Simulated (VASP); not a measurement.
BaTe:

```
Ba Te
1.0
     0.07090    3.54818    3.54818
     3.54818    0.07090    3.54818
     3.54818    3.54818    0.07090
Ba Te
1 1
Direct
  0.00000 0.00000 0.00000
  0.50000 0.50000 0.50000
```

This cell differs from its parent crystal: epitaxial 111 strain -1.6%.

Base run:

| Property | Result |
| --- | --- |
| Program | VASP 6.6.1 |
| Functional | PBE |
| Potentials or basis | VASP PAW PBE potentials, release 64 (Ba_sv, Te) |
| Cutoff | 520 eV |
| k mesh | 6 × 6 × 6 |
| Occupations | fermi-dirac, width 0.02 eV |
| Spin | no spin polarisation |

Its results: band gap on the k mesh 1.50 eV (least direct gap 1.88 eV); pressure 0.8 GPa.

Task: The run is repeated on the same cell with these changes: functional from PBE to r2SCAN; occupations from fermi-dirac, width 0.02 eV to gaussian, width 0.01 eV. What comes out?

Result: Band gap on the k mesh 1.86 eV (least direct gap 2.24 eV); pressure 0.8 GPa.

Caveats: spin-orbit coupling is left out, which moves the levels of the heavy elements; the PAW data sets were made with another functional, which shifts forces and pressure a little (at least some runs).

A k mesh can miss the band edges.

Wall times with 2 atoms in the input: PBE single point, 30 s; r2SCAN single point, 2.4 min. They ran on one MPI rank of AMD EPYC 9R14 (Zen 4). Launch command: `mpirun -np 1 vasp_std > vasp.out`. The times give a sense of scale, and aren't a controlled comparison. The hosts were shared with other jobs, which can slow a run.
